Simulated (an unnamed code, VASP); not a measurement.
Two plane-wave programs on Sr

```
Sr
1.0
    -2.49775    2.49775    2.42500
     2.49775   -2.49775    2.42500
     2.49775    2.49775   -2.42500
Sr
1
Direct
  0.00000 0.00000 0.00000
```

Change from the starting cell: strain +0.030 along x and y, +0.000 along z, atoms carried along.

Alike in both runs: task single point; functional LDA; k mesh 14 × 14 × 14; occupations gaussian, width 0.15 eV; no spin polarisation.

|  | VASP | unnamed code |
| --- | --- | --- |
| version | VASP 6.6.1 | unnamed code |
| potentials or method | VASP PAW LDA potentials, release 64 (Sr_sv) | scalar-relativistic, plane waves, PAW |
| plane-wave cutoff (eV) | 520 | 420 |
| valence electrons in the cell | 10 | 10 |

```csv
,VASP,unnamed code,unnamed code less VASP
gap on the k mesh at the Fermi level (eV),none,none,-
pressure (GPa),-2.2,-2.2,+0.01
```

LDA's correlation is that of Perdew and Zunger in VASP and of Perdew and Wang (1992) in the unnamed code. A gap of «none» marks a metal or a gap that the smearing closes.
